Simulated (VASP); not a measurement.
Wanted: the native input for a VASP 6.6.1 run.

- Task: relaxation of cell and atoms
- Functional: PBE
- Potentials or basis: VASP PAW PBE potentials, release 64 (Ni, N)
- Cutoff: 600 eV
- k mesh: 6 × 6 × 6
- Occupations: gaussian, width 0.1 eV
- Spin: no spin polarisation
- Dipole correction: no
- Further INCAR settings: ALGO = Normal; EDIFF = 1e-06; IBRION = 2; EDIFFG = -0.04; NSW = 90; ISIF = 3

The structure of Ni2N lies in POSCAR:

```
Ni2N
1.0
    0.0000000000      2.9902099065      2.9902099065
    2.9902099065      0.0000000000      2.9902099065
    2.9902099065      2.9902099065      0.0000000000
Ni N
4 2
Direct
    0.6250000000      0.6250000000      0.6250000000
    0.1250000000      0.6250000000      0.6250000000
    0.6250000000      0.6250000000      0.1250000000
    0.6250000000      0.1250000000      0.6250000000
    0.0000000000      0.0000000000      0.0000000000
    0.2500000000      0.2500000000      0.2500000000
```

The input as run:

INCAR

```
PREC = Accurate ; ENCUT = 600
EDIFF = 1E-6 ; ISMEAR = 0
SIGMA = 0.1 ; LREAL = False
LASPH = True ; NELM = 80
ALGO = Normal ; ISIF = 3
LWAVE = False ; LCHARG = False
GGA = PE ; IBRION = 2
NSW = 90 ; EDIFFG = -0.04
```

KPOINTS

```
Automatic mesh
0
Gamma
  6 6 6
```

Potentials or basis: VASP PAW PBE potentials, release 64 (Ni, N).

Launch:

```console
$ cat potpaw_PBE.64/Ni/POTCAR potpaw_PBE.64/N/POTCAR > POTCAR
$ mpirun -np 1 vasp_std > vasp.out
```

Results of the run:

| Property | Result |
| --- | --- |
| Relaxed volume | 10.99 Å³/atom |
| Relaxed cell | a = 4.535 Å, b = 4.535 Å, c = 4.535 Å, α = 60.00°, β = 60.00°, γ = 60.00° |
| Space group after relaxing (to 0.05 Å) | Fd-3m (No. 227) |
| Energy gained by relaxing | 283.6 meV/atom |
| Ionic steps | 4 |
| Pressure after relaxing | 0.2 GPa |
| Band gap on the k mesh | zero (band 25 reaches 6.97 eV, above the bottom of band 26 at 6.57 eV) |

Caveat: the volume moved by over 15 % at a fixed basis, so the end points are rough; the run has no spin polarisation.

It took 120 s on 1 thread of AMD EPYC 9R45 96-Core Processor (Zen 5) (shared host), peak memory 0.19 GiB.
